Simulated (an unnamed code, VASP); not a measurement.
One calculation of BAs, two programs

```
B As
1.0
     3.36579    0.00000    0.00000
    -1.68289    2.91486    0.00000
     0.00000    0.00000    8.47310
B As
2 2
Direct
  0.33333 0.66667 0.25000
  0.66667 0.33333 0.75000
  0.33333 0.66667 0.75000
  0.66667 0.33333 0.25000
```

Alike in both runs: functional r2SCAN; k mesh 6 × 6 × 4; occupations gaussian, width 0.1 eV; no spin polarisation.

The unnamed code relaxed the structure, and its values are those at the end. VASP's run is a single point on that final structure, the one shown.

```csv
,VASP,unnamed code
version,VASP 6.6.1,unnamed code
potentials or method,"VASP PAW PBE potentials, release 64 (B, As)","scalar-relativistic, plane waves, PAW"
plane-wave cutoff (eV),520,500
valence electrons in the cell,16,36
```

|  | VASP | unnamed code | unnamed code less VASP |
| --- | --- | --- | --- |
| gap on the k mesh at the Fermi level (eV) | 0.95 | 0.95 | -0.002 |
| least direct gap on the mesh (eV) | 0.95 | 0.95 | -0.002 |
| pressure (GPa) | 0.3 | 0.1 | -0.23 |

VASP's potentials were made for PBE, not for r2SCAN. VASP's potentials hold 16 valence electrons a cell and the unnamed code's 36, so a difference there can come from the potentials and not from the codes.

How long it took:

|  | unnamed code | VASP |
| --- | --- | --- |
| wall time | 66 s | not given |
| run on | 1 thread | 1 core |
| processor | Intel Xeon at 2.5 GHz (Skylake/Cascade Lake) | Intel Xeon Platinum 8175M (Skylake/Cascade Lake) |
| launch command | `dft run input.yaml --threads 1 --pin off --max-ram 2560MiB --backend cpu --events-out ev --progress --plain --runs-dir out` | `mpirun -np 1 vasp_std > vasp.out` |

Each run was timed once on a host shared with other jobs, which can slow it. The unnamed code's time covers its whole relaxation, of 6 steps. The unnamed code was a development build.
